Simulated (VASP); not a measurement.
# Ba16H (a cell with a defect) in VASP: single point with PBE

Aim: the single point of Ba16H (a cell with a defect) with PBE.

All numbers are computed with VASP 6.6.1; they aren't measurements. Logs are shortened: lines on timing, memory, paths and dates and some standing lists are left out, and cuts for length are marked.

## (1) The cell of the first run

The cell holds a defect, 17 atoms: a = 10.040 Å, b = 10.040 Å, c = 10.040 Å, α = 90.00°, β = 90.00°, γ = 90.00°.

## (2) Single point, PBE

INCAR reads:

```
ALGO = Normal
EDIFF = 1E-6
ENCUT = 400
GGA = PE
GGA_COMPAT = False
ISIF = 2
ISMEAR = 0
LASPH = True
LCHARG = True
LELF = True
LREAL = False
LVHAR = True
LWAVE = False
NBANDS = 94
NELM = 120
PREC = Accurate
SIGMA = 0.05
```

KPOINTS reads:

```
k-points
0
Gamma
  1 1 1
```

POSCAR reads:

```
Ba16H
1.0
   10.0400000000      0.0000000000      0.0000000000
    0.0000000000     10.0400000000      0.0000000000
    0.0000000000      0.0000000000     10.0400000000
Ba H
16 1
Direct
    0.0070161355     -0.0000121514     -0.0084969124
    0.4940188247     -0.0000153386      0.0030721116
    0.0279016932      0.4999933267     -0.0032187251
   -0.0116408367     -0.0000159363      0.5101113546
    0.2433112550      0.2623279880      0.2586793825
    0.4813164343      0.4999910359      0.0069390438
    0.5128547809     -0.0000167331      0.4970855578
    0.7558842629      0.2514938247      0.2440100598
   -0.0137077689      0.4999851594      0.5151289841
    0.2433054781      0.7376383466      0.2586547809
    0.2533045817      0.2473541833      0.7358274900
    0.5125876494      0.4999858566      0.4992863546
    0.7558847610      0.7484912351      0.2440184263
    0.7478298805      0.2489474104      0.7518971116
    0.2533067729      0.7526253984      0.7358146414
    0.7478316733      0.7510295817      0.7519030876
    0.2728751992      0.4999686255      0.1568257968
```

Potentials or basis: VASP PAW PBE potentials, release 64 (Ba_sv, H).

Started as:

```sh
$ cat potpaw_PBE.64/Ba_sv/POTCAR potpaw_PBE.64/H/POTCAR > POTCAR
$ mpirun -np 1 vasp_gam > vasp.out
```

OUTCAR:

```text
EDIFF = 1E-6
   ENCUT = 400
   GGA = PE
   ISIF = 2
   ISMEAR = 0
   LASPH = True
   LREAL = False
   NELM = 120
   PREC = Accurate

 ion  position               nearest neighbor table
   1  0.007  1.000  0.992-  16 4.34  14 4.34  11 4.34  15 4.34  13 4.38   8 4.38  10 4.45   5 4.45

   2  0.494  1.000  0.003-  16 4.37  14 4.37  13 4.37   8 4.37  11 4.38  15 4.38  10 4.46   5 4.46

   3  0.028  0.500  0.997-  10 4.16   5 4.16  11 4.29  15 4.29   8 4.45  13 4.45  16 4.51  14 4.51
                             6 4.55
   4  0.988  1.000  0.510-  16 4.24  14 4.24  15 4.29  11 4.29  13 4.35   8 4.35   5 4.46  10 4.46

   5  0.243  0.262  0.259-  17 2.61   3 4.16   6 4.22  12 4.34   9 4.36   1 4.45   2 4.46   4 4.46
                             7 4.47
   6  0.481  0.500  0.007-  17 2.58  10 4.22   5 4.22  11 4.37  15 4.37   8 4.41  13 4.41  16 4.48
                            14 4.48   3 4.55
   7  0.513  1.000  0.497-  16 4.28  14 4.28  15 4.32  11 4.32  13 4.33   8 4.33   5 4.47  10 4.47

   8  0.756  0.251  0.244-  12 4.33   7 4.33   4 4.35   9 4.36   2 4.37   1 4.38   6 4.41   3 4.45

   9  0.986  0.500  0.515-  14 4.21  16 4.21  11 4.30  15 4.30   5 4.36  10 4.36   8 4.36  13 4.36

  10  0.243  0.738  0.259-  17 2.61   3 4.16   6 4.22  12 4.34   9 4.36   1 4.45   2 4.46   4 4.46
                             7 4.47
  11  0.253  0.247  0.736-   4 4.29   3 4.29   9 4.30   7 4.32  12 4.34   1 4.34   6 4.37   2 4.38

  12  0.513  0.500  0.499-  14 4.29  16 4.29   8 4.33  13 4.33   5 4.34  10 4.34  15 4.34  11 4.34

  13  0.756  0.748  0.244-  12 4.33   7 4.33   4 4.35   9 4.36   2 4.37   1 4.38   6 4.41   3 4.45

  14  0.748  0.249  0.752-   9 4.21   4 4.24   7 4.28  12 4.29   1 4.34   2 4.37   6 4.48   3 4.51

  15  0.253  0.753  0.736-   4 4.29   3 4.29   9 4.30   7 4.32  12 4.34   1 4.34   6 4.37   2 4.38

  16  0.748  0.751  0.752-   9 4.21   4 4.24   7 4.28  12 4.29   1 4.34   2 4.37   6 4.48   3 4.51

  17  0.273  0.500  0.157-   6 2.58   5 2.61  10 2.61

  LATTYP: Found a simple cubic cell.
 ALAT       =    10.0400000000

  Lattice vectors:

 A1 = (  10.0400000000,   0.0000000000,   0.0000000000)
 A2 = (   0.0000000000,  10.0400000000,   0.0000000000)
 A3 = (   0.0000000000,   0.0000000000,  10.0400000000)

Analysis of symmetry for initial positions (statically):
=====================================================================
 Subroutine PRICEL returns:
 Original cell was already a primitive cell.

 Routine SETGRP: Setting up the symmetry group for a
 simple cubic supercell.

 Subroutine GETGRP returns: Found  1 space group operations
 (whereof  1 operations were pure point group operations)
 out of a pool of 48 trial point group operations.

The static configuration has the point symmetry C_1 .

Analysis of symmetry for dynamics (positions and initial velocities):
=====================================================================
 Subroutine PRICEL returns:
 Original cell was already a primitive cell.

 Routine SETGRP: Setting up the symmetry group for a
 simple cubic supercell.

 Subroutine GETGRP returns: Found  1 space group operations
 (whereof  1 operations were pure point group operations)
 out of a pool of 48 trial point group operations.

The dynamic configuration has the point symmetry C_1 .

 Subroutine INISYM returns: Found  1 space group operations
 (whereof  1 operations are pure point group operations),
 and found     1 'primitive' translations

----------------------------------------------------------------------------------------

                                     Primitive cell

  volume of cell :    1012.0481

  direct lattice vectors                    reciprocal lattice vectors
    10.040000000  0.000000000  0.000000000     0.099601594  0.000000000  0.000000000
     0.000000000 10.040000000  0.000000000     0.000000000  0.099601594  0.000000000
     0.000000000  0.000000000 10.040000000     0.000000000  0.000000000  0.099601594

  length of vectors
    10.040000000 10.040000000 10.040000000     0.099601594  0.099601594  0.099601594

  position of ions in fractional coordinates (direct lattice)
     0.007016136  0.999987849  0.991503088
     0.494018825  0.999984661  0.003072112
     0.027901693  0.499993327  0.996781275
     0.988359163  0.999984064  0.510111355
     0.243311255  0.262327988  0.258679382
     0.481316434  0.499991036  0.006939044
[... 9 lines left out ...]
     0.747831673  0.751029582  0.751903088
     0.272875199  0.499968626  0.156825797

  ion indices of the primitive-cell ions
   primitive index   ion index
                 1           1
                 2           2
                 3           3
                 4           4
                 5           5
                 6           6
[... 9 lines left out ...]
                16          16
                17          17

----------------------------------------------------------------------------------------

 KPOINTS: k-points

Automatic generation of k-mesh.
 Grid dimensions read from file:
 generate k-points for:    1    1    1

 Generating k-lattice:

  Cartesian coordinates                     Fractional coordinates (reciprocal lattice)
     0.099601594  0.000000000  0.000000000     1.000000000  0.000000000  0.000000000
     0.000000000  0.099601594  0.000000000     0.000000000  1.000000000  0.000000000
     0.000000000  0.000000000  0.099601594     0.000000000  0.000000000  1.000000000

  Length of vectors
     0.099601594  0.099601594  0.099601594

  Shift w.r.t. Gamma in fractional coordinates (k-lattice)
     0.000000000  0.000000000  0.000000000

 Subroutine IBZKPT returns following result:
 ===========================================

 Found      1 irreducible k-points:

 Following reciprocal coordinates:
            Coordinates               Weight
  0.000000  0.000000  0.000000      1.000000
   k-points           NKPTS =      1   k-points in BZ     NKDIM =      1   number of bands    NBANDS=     94
   number of dos      NEDOS =    301   number of ions     NIONS =     17
   total plane-waves  NPLWV = 343000
   dimension x,y,z NGX =    70 NGY =   70 NGZ =   70
   dimension x,y,z NGXF=   140 NGYF=  140 NGZF=  140
   ions per type =              16   1
   NGX,Y,Z   is equivalent  to a cutoff of  11.59, 11.59, 11.59 a.u.
   NGXF,Y,Z  is equivalent  to a cutoff of  23.18, 23.18, 23.18 a.u.
 SYSTEM =  unknown system
   PREC   = accura    normal or accurate (medium, high low for compatibility)
   ISTART =      0    job   : 0-new  1-cont  2-samecut
   ICHARG =      2    charge: 1-file 2-atom 10-const
   ISPIN  =      1    spin polarized calculation?
   LNONCOLLINEAR =      F non collinear calculations
   LSORBIT =      F    spin-orbit coupling
   LASPH  =      T    aspherical Exc in radial PAW
   ENCUT  =  400.0 eV  29.40 Ry    5.42 a.u.  16.37 16.37 16.37*2*pi/ulx,y,z
   NELM   =    120;   NELMIN=  2; NELMDL= -5     # of ELM steps
   EDIFF  = 0.1E-05   stopping-criterion for ELM
   LREAL  =      F    real-space projection
   EDIFFG = 0.1E-04   stopping-criterion for IOM
   NSW    =      0    number of steps for IOM
   IBRION =     -1    ionic relax: 0-MD 1-quasi-New 2-CG
   NFREE  =      0    steps in history (QN), initial steepest desc. (CG)
   ISIF   =      2    stress and relaxation
   ISYM   =      2    0-nonsym 1-usesym 2-fastsym
   POTIM  = 0.5000    time-step for ionic-motion
   TEBEG  =    0.0;   TEEND  =   0.0 temperature during run
   PSTRESS=    0.0 pullay stress
   NELECT =     161.0000    total number of electrons
   NUPDOWN=      -1.0000    fix difference up-down
   EMIN   =  10.00;   EMAX   =-10.00  energy-range for DOS
   EFERMI =   0.00;   METHOD = LEGACY
   ISMEAR =     0;   SIGMA  =   0.05  broadening in eV -4-tet -1-fermi 0-gaus
   EFERMI_NEDOS =   21; number of points for ismear=-14 and -15
   IALGO  =     38    algorithm
   IMIX   =      4    mixing-type and parameters
     AMIX     =   0.40;   BMIX     =  1.00
     AMIX_MAG =   1.60;   BMIX_MAG =  1.00
  volume/ion in A,a.u.               =      59.53       401.74
  Fermi-wavevector in a.u.,A,eV,Ry     =   0.887053  1.676288 10.705930  0.786864
  Thomas-Fermi vector in A             =   2.008301
   LORBIT       =      0    0 simple, 1 ext, 2 COOP (PROOUT), +10 PAW based schemes
   GGA     = PE    functional components
   LHFCALC =     F    Hartree Fock is set to
   AEXX    =    0.0000 exact exchange contribution
   IVDW    =     0    specifies the selected vdW correction
   LEPSILON=     F    determine dielectric tensor
   LRPA    =     F    only Hartree local field effects (RPA)
 non-spin polarized calculation
 Gauss-broadening in eV      SIGMA  =   0.05
  energy-cutoff  :      400.00
  volume of cell :     1012.05
 maximum number of plane-waves:      9175
 NGX is ok and might be reduce to    70

 number of electron     161.0000000 magnetization

 Free energy of the ion-electron system (eV)
  ---------------------------------------------------
  ext. energy  EPLUGINS =         0.00000000
  ---------------------------------------------------
  free energy    TOTEN  =       -38.36071302 eV

  energy without entropy =      -38.31668915  energy(sigma->0) =      -38.33870108

 E-fermi :   2.0542     XC(G=0):  -7.4060

 val. band max:        1.4687418952   @ k =   0.0000   0.0000   0.0000
 cond. band min:       2.0649377188   @ k =   0.0000   0.0000   0.0000
 fundamental gap:      0.5961958236
 Fermi energy:         2.0542167277

 k-point     1 :       0.0000    0.0000    0.0000
  band No.  band energies     occupation
      1     -27.2775      2.00000
      2     -27.2610      2.00000
      3     -27.2539      2.00000
      4     -27.2463      2.00000
      5     -27.2461      2.00000
      6     -27.2438      2.00000
[... 84 lines left out ...]
     91       2.3509      0.00000
     92       2.3609      0.00000
 [bands above 92 left out]

------------------------ aborting loop because EDIFF is reached ----------------------------------------

  FORCE on cell =-STRESS in cart. coord.  units (eV):
  Direction    XX          YY          ZZ          XY          YZ          ZX
  --------------------------------------------------------------------------------------
  -------------------------------------------------------------------------------------
  Total       -6.4639089     -6.5699890     -4.7351347      0.0001289      0.0000583      0.4222813
  in kB      -10.2330401    -10.4009758     -7.4962106      0.0002041      0.0000924      0.6685152
  external PRESSURE =      -9.3767422 kB  Pullay stress =       0.0000000 kB

 VOLUME and BASIS-vectors are now :
 -----------------------------------------------------------------------------
  energy-cutoff  :      400.00
  volume of cell :     1012.05
      direct lattice vectors                 reciprocal lattice vectors
    10.040000000  0.000000000  0.000000000     0.099601594  0.000000000  0.000000000
     0.000000000 10.040000000  0.000000000     0.000000000  0.099601594  0.000000000
     0.000000000  0.000000000 10.040000000     0.000000000  0.000000000  0.099601594

 POSITION                                       TOTAL-FORCE (eV/Angst)
 -----------------------------------------------------------------------------------
      0.07044     10.03988      9.95469         0.023639      0.000047      0.037094
      4.95995     10.03985      0.03084         0.002311      0.000035     -0.000588
      0.28013      5.01993     10.00768         0.040745     -0.000137      0.017245
      9.92313     10.03984      5.12152         0.022280      0.000017     -0.026336
      2.44285      2.63377      2.59714         0.025456     -0.033982      0.031939
      4.83242      5.01991      0.06967         0.026659     -0.000021     -0.058546
[... 9 lines left out ...]
      7.50823      7.54034      7.54911         0.002677     -0.000677      0.021321
      2.73967      5.01969      1.57453        -0.190450      0.000249     -0.151216
 -----------------------------------------------------------------------------------
    total drift:                               -0.000192     -0.000001     -0.000017

  FREE ENERGIE OF THE ION-ELECTRON SYSTEM (eV)
  ---------------------------------------------------
  free  energy   TOTEN  =       -38.3607130180 eV

  energy  without entropy=      -38.3166891519  energy(sigma->0) =      -38.33870108
```

Run time: 2 min. Hardware: 1 thread of Intel Xeon (Emerald Rapids), shared host; peak memory 0.66 GiB.

What came out:

```yaml
Free_energy: -38.3607 eV
Pressure: -0.9 GPa
Largest_force: 0.243 eV/Å
Band_gap_on_the_k_mesh: zero (an odd number of electrons rules out a gap without spin polarisation)
```

Forces in eV/Å, atoms in the order of the input:
```
Ba   0.024  0.000  0.037
Ba   0.002  0.000 -0.001
Ba   0.041  0.000  0.017
Ba   0.022  0.000 -0.026
Ba   0.025 -0.034  0.032
Ba   0.027  0.000 -0.059
Ba  -0.004  0.000  0.013
Ba  -0.012  0.012  0.007
Ba   0.033  0.000 -0.009
Ba   0.026  0.034  0.032
Ba   0.001 -0.011 -0.003
Ba   0.011  0.000  0.063
Ba  -0.012 -0.012  0.007
Ba   0.003  0.000  0.022
Ba   0.001  0.011 -0.002
Ba   0.003 -0.001  0.021
H   -0.190  0.000 -0.151
```

Stress tensor (GPa, compression positive):
```
-1.02  0.00  0.07
 0.00 -1.04  0.00
 0.07  0.00 -0.75
```

Levels at points of the mesh, in eV from the Fermi level:
```tsv
k point	band 77	band 78	band 79	band 80	band 81	band 82	band 83	band 84
(0.00, 0.00, 0.00)	-1.28	-1.02	-0.94	-0.59	0.01	0.05	0.07	0.08
```

Caveat: the k points lie up to 0.63 Å⁻¹ apart, too coarse for converged energies and pressures of a metal; spin-orbit coupling is left out, which moves the levels of the heavy elements.

The gap in the log of VASP goes by the Fermi energy; the results here count the filled bands.